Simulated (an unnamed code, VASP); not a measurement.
Two plane-wave programs on HgTe

POSCAR

```
HgTe
1.0
   -0.1184096840      3.2694229414      3.2694229414
    3.2694229414     -0.1184096840      3.2694229414
    3.2694229414      3.2694229414     -0.1184096840
Hg Te
1 1
Direct
   -0.0034209566     -0.0034209566     -0.0034209566
    0.2534209566      0.2534209566      0.2534209566
```

The input INCAR.step1:

```
ALGO = Normal ; EDIFF = 1E-4
ENCUT = 520 ; GGA = PE
ISMEAR = 0 ; LASPH = T
LCHARG = F ; LREAL = F
LWAVE = T ; NBANDS = 16
NELM = 100 ; PREC = Accurate
SIGMA = 0.01
```

File INCAR.step2:

```
ALGO = Normal ; EDIFF = 1E-6
ENCUT = 520 ; ISIF = 2
ISMEAR = 0 ; ISTART = 1
LASPH = T ; LCHARG = F
LMIXTAU = T ; LREAL = F
LWAVE = F ; METAGGA = R2SCAN
NBANDS = 16 ; NELM = 100
PREC = Accurate ; SIGMA = 0.01
```

The input KPOINTS:

```
k-points
0
Gamma
  6 6 6
```

Input for the unnamed code:

```yaml
crystal:
  lattice:
    - [-0.118409684, 3.2694229414, 3.2694229414]
    - [3.2694229414, -0.118409684, 3.2694229414]
    - [3.2694229414, 3.2694229414, -0.118409684]
  atoms:
    - { symbol: Hg, position: [-0.0034209566, -0.0034209566, -0.0034209566] }
    - { symbol: Te, position: [0.2534209566, 0.2534209566, 0.2534209566] }
kpoints:
  mp_grid: { grid: [6, 6, 6] }
  band_path:
    path:
      - [0.0, 0.0, 0.0]
      - [-0.5, -0.5, 0.0]
      - [-0.375, -0.375, 0.25]
      - [-0.375, 0.0, 0.375]
      - [0.0, 0.0, 0.5]
      - [-0.5, -0.25, 0.25]
    npoints: 1
hamiltonian:
  xc: r2scan
scf:
  occupations: { method: fixed }
  n_extra_bands: 4
output:
  forces: true
  stress: true
  eigenvalues: true
```

Change from the starting cell: epitaxial_111 strain +3.0%.

Alike in both runs: task single point; functional r2SCAN; k mesh 6 × 6 × 6; no spin polarisation.

```csv
,VASP,unnamed code
version,VASP 6.6.1,unnamed code
potentials or method,"VASP PAW PBE potentials, release 64 (Hg, Te)","plane waves, PAW"
plane-wave cutoff (eV),520,500
occupations,"gaussian, width 0.01 eV",fixed
valence electrons in the cell,18,36
```

```tsv
	VASP	unnamed code	unnamed code less VASP
gap on the k mesh at the Fermi level (eV)	0.21	0.21	-0.001
pressure (GPa)	-1.3	-1.3	-0.05
traceless stress, the component that is largest in VASP (GPa)	0.67	0.67	-0.003
```

VASP's potentials were made for PBE, not for r2SCAN. VASP's potentials hold 18 valence electrons a cell and the unnamed code's 36, so a difference there can come from the potentials and not from the codes.

Neither program's run includes spin-orbit coupling.
